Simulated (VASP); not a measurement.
# SnSeO in VASP: notebook, part 2 of 2

VASP 6.6.1.

### Step 3. Single point, HSE06 (strain +0.5%)

The input, POSCAR:

```
SnSeO
1.0
    3.5344729503      0.0000000000      0.0000000000
   -1.7672364751      3.0609433639      0.0000000000
    0.0000000000      0.0000000000     29.2993396888
Sn O Se
1 1 1
Direct
    0.0000000000      0.0000000000      0.3157984445
    0.3333333333      0.6666666667      0.3459404956
    0.6666666667      0.3333333333      0.2597835341
```

The input, INCAR.step1:

```
SYSTEM = SnSeO
PREC = Accurate
ENCUT = 520
EDIFF = 1E-5
ISMEAR = -1
SIGMA = 0.02
LREAL = .FALSE.
LASPH = .TRUE.
NELM = 100
ALGO = Normal
ISIF = 2
LWAVE = .TRUE.
LCHARG = .FALSE.
LDIPOL = .TRUE.
IDIPOL = 3
DIPOL = 0.5 0.5 0.307
NBANDS = 20
GGA = PE
KPAR = 2
```

The input, INCAR.step2:

```
SYSTEM = SnSeO
PREC = Accurate
ENCUT = 520
EDIFF = 1E-6
ISMEAR = -1
SIGMA = 0.02
LREAL = .FALSE.
LASPH = .TRUE.
NELM = 100
ALGO = Normal
ISIF = 2
LWAVE = .FALSE.
LCHARG = .FALSE.
LDIPOL = .TRUE.
IDIPOL = 3
DIPOL = 0.5 0.5 0.307
GGA = PE
LHFCALC = .TRUE.
HFSCREEN = 0.2079
PRECFOCK = Normal
NBANDS = 20
ISTART = 1
KPAR = 2
```

The input, KPOINTS:

```
Automatic mesh
0
G
  6 6 1
  0 0 0
```

Potentials or basis: VASP PAW PBE potentials, release 64 (Sn_d, O, Se).

Run with:

```bash
$ cat potpaw_PBE.64/Sn_d/POTCAR potpaw_PBE.64/O/POTCAR potpaw_PBE.64/Se/POTCAR > POTCAR
$ cp INCAR.step1 INCAR
$ mpirun -np 2 vasp_std > vasp.out
$ cp INCAR.step2 INCAR
$ mpirun -np 2 vasp_std > vasp.out
```

OUTCAR:

```text
SYSTEM = SnSeO
   PREC = Accurate
   ENCUT = 520
   EDIFF = 1E-6
   ISMEAR = -1
   LREAL = .FALSE.
   LASPH = .TRUE.
   NELM = 100
   ISIF = 2
   GGA = PE
   LHFCALC = .TRUE.
   HFSCREEN = 0.2079
   PRECFOCK = Normal
   ISTART = 1

 ion  position               nearest neighbor table
   1  0.000  0.000  0.316-   2 2.22   2 2.22   2 2.22   3 2.62   3 2.62   3 2.62
   2  0.333  0.667  0.346-   1 2.22   1 2.22   1 2.22
   3  0.667  0.333  0.260-   1 2.62   1 2.62   1 2.62

  LATTYP: Found a hexagonal cell.
 ALAT       =     3.5344729503
 C/A-ratio  =     8.2895922817

  Lattice vectors:

 A1 = (   3.5344729503,   0.0000000000,   0.0000000000)
 A2 = (  -1.7672364751,   3.0609433639,   0.0000000000)
 A3 = (   0.0000000000,   0.0000000000,  29.2993396888)

Analysis of symmetry for initial positions (statically):
=====================================================================
 Subroutine PRICEL returns:
 Original cell was already a primitive cell.

 Routine SETGRP: Setting up the symmetry group for a
 hexagonal supercell.

 Subroutine GETGRP returns: Found  6 space group operations
 (whereof  6 operations were pure point group operations)
[... 161 lines left out ...]
 cond. band min:      -3.3358447572   @ k =   0.0000   0.0000   0.0000
 fundamental gap:      0.6050217967
 Fermi energy:        -3.6314243170

 k-point     1 :       0.0000    0.0000    0.0000
  band No.  band energies     occupation
      1     -28.0344      2.00000
      2     -27.9727      2.00000
      3     -27.9726      2.00000
      4     -27.8805      2.00000
      5     -27.8805      2.00000
      6     -24.7213      2.00000
[... 150 lines left out ...]
     19       6.0733      0.00000
     20       6.4137      0.00000

------------------------ aborting loop because EDIFF is reached ----------------------------------------

 vacuum level on the upper side and lower side of the slab       (xc-potential included)        -0.005        -0.307

  FORCE on cell =-STRESS in cart. coord.  units (eV):
  Direction    XX          YY          ZZ          XY          YZ          ZX
  --------------------------------------------------------------------------------------
  -------------------------------------------------------------------------------------
  Total       -0.8286352     -0.8286352     -0.3696815     -0.0000000     -0.0000000      0.0000000
  in kB       -4.1882844     -4.1882844     -1.8685321     -0.0000000     -0.0000000      0.0000000
  external PRESSURE =      -3.4150336 kB  Pullay stress =       0.0000000 kB

 VOLUME and BASIS-vectors are now :
 -----------------------------------------------------------------------------
  energy-cutoff  :      520.00
  volume of cell :      316.98
      direct lattice vectors                 reciprocal lattice vectors
     3.534472950  0.000000000  0.000000000     0.282927614  0.163348334  0.000000000
    -1.767236475  3.060943364  0.000000000     0.000000000  0.326696669  0.000000000
     0.000000000  0.000000000 29.299339689     0.000000000  0.000000000  0.034130462

 POSITION                                       TOTAL-FORCE (eV/Angst)
 -----------------------------------------------------------------------------------
      0.00000      0.00000      9.25269        -0.000000      0.000000     -0.090966
     -0.00000      2.04063     10.13583         0.000000      0.000000     -0.088277
      1.76724      1.02031      7.61149         0.000000      0.000000      0.179244
 -----------------------------------------------------------------------------------
    total drift:                                0.000001     -0.000000     -0.001440

  FREE ENERGIE OF THE ION-ELECTRON SYSTEM (eV)
  ---------------------------------------------------
  free  energy   TOTEN  =       -17.8654105036 eV

  energy  without entropy=      -17.8654104899  energy(sigma->0) =      -17.86541050

 vacuum level on the upper side and lower side of the slab         1.965         1.659
```

OUTCAR.step1:

```text
SYSTEM = SnSeO
   PREC = Accurate
   ENCUT = 520
   EDIFF = 1E-5
   ISMEAR = -1
   LREAL = .FALSE.
   LASPH = .TRUE.
   NELM = 100
   ISIF = 2
   GGA = PE
[... 370 lines left out ...]
     -0.00000      2.04063     10.13583         0.000000     -0.000000      0.302891
      1.76724      1.02031      7.61149        -0.000000      0.000000     -0.670688
 -----------------------------------------------------------------------------------
    total drift:                                0.000000     -0.000000      0.000008

  FREE ENERGIE OF THE ION-ELECTRON SYSTEM (eV)
  ---------------------------------------------------
  free  energy   TOTEN  =       -14.1839324391 eV

  energy  without entropy=      -14.1819486659  energy(sigma->0) =      -14.18294055

 vacuum level on the upper side and lower side of the slab         2.140         1.798
```

Run time: 15 min. Hardware: 2 MPI ranks of Intel Xeon 6975P-C (Granite Rapids), shared host; peak memory 0.6 GiB.

What came out:

| Quantity | Value |
| --- | --- |
| Free energy | -17.8654 eV |
| Largest force | 0.179 eV/Å |
| Band gap on the k mesh | 0.61 eV |

Forces on the atoms (eV/Å):
```
Sn   0.000  0.000 -0.091
O    0.000  0.000 -0.088
Se   0.000  0.000  0.179
```

Caveat: the cell differs from its parent crystal (strain +0.5%); the PAW data sets were made with another functional, which shifts forces and pressure a little; spin-orbit coupling is left out, which moves the levels of the heavy elements.

### Step 4. Single point, HSE06 (uniaxial x strain -2.5%)

The input, POSCAR:

```
SnSeO
1.0
    3.4289662950      0.0000000000      0.0000000000
   -1.7144831475      3.0457147900      0.0000000000
    0.0000000000      0.0000000000     29.2993396888
Sn O Se
1 1 1
Direct
   -0.0021548577     -0.0043097154      0.3158562102
    0.3346138835      0.6692277671      0.3468762548
    0.6675409742      0.3350819484      0.2587900091
```

The input, INCAR.step1:

```
ALGO = Normal ; DIPOL = 0.5 0.5 0.307
EDIFF = 1E-5 ; ENCUT = 520
GGA = PE ; IDIPOL = 3
ISIF = 2 ; ISMEAR = -1
KPAR = 2 ; LASPH = T
LCHARG = F ; LDIPOL = T
LREAL = F ; LWAVE = T
NBANDS = 20 ; NELM = 60
PREC = Accurate ; SIGMA = 0.02
```

The input, INCAR.step2:

```
ALGO = Normal ; DIPOL = 0.5 0.5 0.307
EDIFF = 1E-6 ; ENCUT = 520
GGA = PE ; HFSCREEN = 0.2079
IDIPOL = 3 ; ISIF = 2
ISMEAR = -1 ; ISTART = 1
KPAR = 2 ; LASPH = T
LCHARG = F ; LDIPOL = T
LHFCALC = T ; LREAL = F
LWAVE = F ; NBANDS = 20
NELM = 60 ; PREC = Accurate
PRECFOCK = Normal ; SIGMA = 0.02
```

The input, KPOINTS:

```
k-points
0
Gamma
  6 6 1
```

Run with:

```bash
$ cat potpaw_PBE.64/Sn_d/POTCAR potpaw_PBE.64/O/POTCAR potpaw_PBE.64/Se/POTCAR > POTCAR
$ cp INCAR.step1 INCAR
$ mpirun -np 2 vasp_std > vasp.out
$ cp INCAR.step2 INCAR
$ mpirun -np 2 vasp_std > vasp.out
```

It took 25 min on 2 MPI ranks of Intel Xeon 6975P-C (Granite Rapids), shared host; peak memory 0.65 GiB.

Results (log left out):

| Property | Result |
| --- | --- |
| Free energy | -17.8550 eV |
| Largest force | 0.266 eV/Å |
| Band gap on the k mesh | 0.24 eV |

Forces in eV/Å, atoms in the order of the input:
```
Sn   0.000  0.003 -0.191
O    0.000  0.016 -0.074
Se   0.000 -0.019  0.265
```

Levels at points of the mesh, in eV from the valence-band top:
```csv
k point,band 11,band 12,band 13,band 14,band 15,band 16
"(0.00, 0.00, 0.00)",-3.42,-0.26,0.00,0.24,4.62,5.16
"(0.50, 0.00, 0.00)",-4.27,-2.44,-1.40,1.19,4.65,6.40
"(0.00, 0.50, 0.00)",-4.28,-2.47,-1.12,1.32,4.91,6.24
```

Caveat: the cell differs from its parent crystal (uniaxial x strain -2.5%); the PAW data sets were made with another functional, which shifts forces and pressure a little; spin-orbit coupling is left out, which moves the levels of the heavy elements.

### Step 5. Single point, HSE06 (shear xy strain -2.5%)

The input, POSCAR:

```
SnSeO
1.0
    3.5168885077     -0.0439611063      0.0000000000
   -1.7965156887      3.0676953431      0.0000000000
    0.0000000000      0.0000000000     29.2993396888
Sn O Se
1 1 1
Direct
   -0.0036454296      0.0004655280      0.3158054580
    0.3361452813      0.6658403264      0.3462359366
    0.6675001483      0.3336941456      0.2594810795
```

The input, INCAR.step1:

```
PREC = Accurate
ENCUT = 520
EDIFF = 1E-5
ISMEAR = -1
SIGMA = 0.02
LREAL = False
LASPH = True
NELM = 60
ALGO = Normal
ISIF = 2
LWAVE = True
LDIPOL = True
IDIPOL = 3
DIPOL = 0.5 0.5 0.307
NBANDS = 20
GGA = PE
KPAR = 2
```

The input, INCAR.step2:

```
PREC = Accurate
ENCUT = 520
EDIFF = 1E-6
ISMEAR = -1
SIGMA = 0.02
LREAL = False
LASPH = True
NELM = 60
ALGO = Normal
ISIF = 2
LWAVE = False
LCHARG = True
LDIPOL = True
IDIPOL = 3
DIPOL = 0.5 0.5 0.307
GGA = PE
LHFCALC = True
HFSCREEN = 0.2079
PRECFOCK = Normal
LVHAR = True
LVACPOTAV = True
NBANDS = 20
ISTART = 1
KPAR = 2
```

The input, KPOINTS:

```
Automatic mesh
0
Gamma
  6 6 1
```

Potentials or basis: VASP PAW PBE potentials, release 64 (Sn_d, O, Se).

Run with:

```bash
$ cat potpaw_PBE.64/Sn_d/POTCAR potpaw_PBE.64/O/POTCAR potpaw_PBE.64/Se/POTCAR > POTCAR
$ cp INCAR.step1 INCAR
$ mpirun -np 2 vasp_std > vasp.out
$ cp INCAR.step2 INCAR
$ mpirun -np 2 vasp_std > vasp.out
```

OUTCAR:

```text
PREC = Accurate
   ENCUT = 520
   EDIFF = 1E-6
   ISMEAR = -1
   LREAL = False
   LASPH = True
   NELM = 60
   ISIF = 2
   GGA = PE
   LHFCALC = True
   HFSCREEN = 0.2079
   PRECFOCK = Normal
   ISTART = 1

 ion  position               nearest neighbor table
   1  0.996  0.000  0.316-   2 2.18   2 2.21   2 2.26   3 2.61   3 2.62   3 2.62
   2  0.336  0.666  0.346-   1 2.18   1 2.21   1 2.26
   3  0.668  0.334  0.259-   1 2.61   1 2.62   1 2.62

  LATTYP: Found a simple monoclinic cell.
 ALAT       =     3.4788865131
 B/A-ratio  =     8.4220452660
[... 661 lines left out ...]
  --------------------------------------------------------------------------------------
  -------------------------------------------------------------------------------------
  Total       -0.4171433     -0.4246119     -0.4070903      0.4171672      0.0018382      0.0340816
  in kB       -2.1298942     -2.1680280     -2.0785647      2.1300161      0.0093858      0.1740172
  external PRESSURE =      -2.1254956 kB  Pullay stress =       0.0000000 kB

 VOLUME and BASIS-vectors are now :
 -----------------------------------------------------------------------------
  energy-cutoff  :      520.00
  volume of cell :      313.79
      direct lattice vectors                 reciprocal lattice vectors
     3.516888508 -0.043961106  0.000000000     0.286439072  0.167745564  0.000000000
    -1.796515689  3.067695343  0.000000000     0.004104768  0.328381462  0.000000000
     0.000000000  0.000000000 29.299339689     0.000000000  0.000000000  0.034130462

 POSITION                                       TOTAL-FORCE (eV/Angst)
 -----------------------------------------------------------------------------------
      3.50323     -0.04237      9.25289        -0.003116      0.001784     -0.117983
     -0.01401      2.02782     10.14448         0.015614     -0.000567     -0.085540
      1.74804      0.99433      7.60262        -0.012497     -0.001217      0.203523
 -----------------------------------------------------------------------------------
    total drift:                                0.000135      0.000107     -0.001219

  FREE ENERGIE OF THE ION-ELECTRON SYSTEM (eV)
  ---------------------------------------------------
  free  energy   TOTEN  =       -17.8640365303 eV

  energy  without entropy=      -17.8640360540  energy(sigma->0) =      -17.86403629

 vacuum level on the upper side and lower side of the slab         2.158         1.822
```

OSZICAR.step1:

```text
N       E                     dE             d eps       ncg     rms          rms(c)
DAV:   1     0.203992851900E+03    0.20399E+03   -0.10899E+04   944   0.101E+03
DAV:   2     0.155353703765E+02   -0.18846E+03   -0.18152E+03  1044   0.230E+02
DAV:   3    -0.152023773869E+02   -0.30738E+02   -0.30590E+02  1044   0.108E+02
DAV:   4    -0.161156276518E+02   -0.91325E+00   -0.91192E+00  1104   0.222E+01
DAV:   5    -0.161297601360E+02   -0.14132E-01   -0.14131E-01  1076   0.296E+00    0.909E+00
DAV:   6    -0.144100157322E+02    0.17197E+01   -0.12036E+01  1204   0.424E+01    0.509E+00
DAV:   7    -0.141916137029E+02    0.21840E+00   -0.24819E+00   944   0.922E+00    0.258E+00
DAV:   8    -0.141787445684E+02    0.12869E-01   -0.38762E-01   956   0.392E+00    0.765E-01
DAV:   9    -0.141782800548E+02    0.46451E-03   -0.25426E-02  1040   0.118E+00    0.259E-01
DAV:  10    -0.141784427425E+02   -0.16269E-03   -0.37997E-03  1116   0.459E-01    0.125E-01
DAV:  11    -0.141784168926E+02    0.25850E-04   -0.91668E-04  1068   0.189E-01    0.349E-02
DAV:  12    -0.141784432334E+02   -0.26341E-04   -0.79501E-05   972   0.634E-02    0.187E-02
DAV:  13    -0.141785137894E+02   -0.70556E-04   -0.64762E-05   948   0.453E-02    0.804E-03
DAV:  14    -0.141785765850E+02   -0.62796E-04   -0.12895E-05   856   0.237E-02    0.660E-03
DAV:  15    -0.141786898252E+02   -0.11324E-03   -0.13395E-05   812   0.173E-02    0.389E-03
DAV:  16    -0.141787547823E+02   -0.64957E-04   -0.10647E-05   848   0.147E-02    0.248E-03
DAV:  17    -0.141787834095E+02   -0.28627E-04   -0.12062E-06   884   0.689E-03    0.115E-03
DAV:  18    -0.141787919199E+02   -0.85104E-05   -0.18665E-07   840   0.252E-03
   1 F= -.14178792E+02 E0= -.14178677E+02  d E =-.229476E-03
```

It took 40 min on 2 MPI ranks of Intel Xeon 6975P-C (Granite Rapids), shared host; peak memory 0.71 GiB.

Results:

```
Free energy            : -17.8640 eV
Largest force          : 0.204 eV/Å
Band gap on the k mesh : 0.44 eV
```

Forces on the atoms (eV/Å):
```
Sn  -0.003  0.002 -0.118
O    0.016 -0.001 -0.086
Se  -0.012 -0.001  0.204
```

Levels at points of the mesh, in eV from the valence-band top:
| k point | band 11 | band 12 | band 13 | band 14 | band 15 | band 16 |
| --- | --- | --- | --- | --- | --- | --- |
| (0.00, 0.00, 0.00) | -3.10 | -0.23 | 0.00 | 0.44 | 4.66 | 5.38 |
| (0.50, 0.00, 0.00) | -3.90 | -2.17 | -1.32 | 1.36 | 4.74 | 6.63 |
| (0.00, 0.50, 0.00) | -3.90 | -2.18 | -1.18 | 1.43 | 4.88 | 6.53 |
| (0.50, 0.50, 0.00) | -3.89 | -2.20 | -1.02 | 1.48 | 5.02 | 6.42 |

Caveat: the cell differs from its parent crystal (shear xy strain -2.5%); the PAW data sets were made with another functional, which shifts forces and pressure a little; spin-orbit coupling is left out, which moves the levels of the heavy elements.

### Step 6. Summary

| cell | gap on the mesh (eV) | largest force (eV/Å) |
| --- | --- | --- |
| a = 3.517, b = 3.517, c = 29.299 Å, angles 90.0, 90.0, 120.0°, 3 atoms, atomic positions A | 0.55 | 0.18 |
| a = 3.534, b = 3.534, c = 29.299 Å, angles 90.0, 90.0, 120.0°, 3 atoms, atomic positions B | 0.61 | 0.18 |
| a = 3.429, b = 3.495, c = 29.299 Å, angles 90.0, 90.0, 119.4°, 3 atoms, atomic positions C | 0.24 | 0.27 |
| a = 3.517, b = 3.555, c = 29.299 Å, angles 90.0, 90.0, 121.1°, 3 atoms, atomic positions D | 0.44 | 0.20 |

Alike in all rows: task single point; level HSE06; potentials or basis VASP PAW PBE potentials, release 64 (Sn_d, O, Se); no spin polarisation; k mesh 6 × 6 × 1; cutoff (eV) 520; smearing fermi-dirac 0.02 eV.

Caveats: the PAW data sets were made with another functional, which shifts forces and pressure a little; spin-orbit coupling is left out, which moves the levels of the heavy elements.

Total energies depend on the potentials used, so only differences within one code and one set of settings carry meaning.
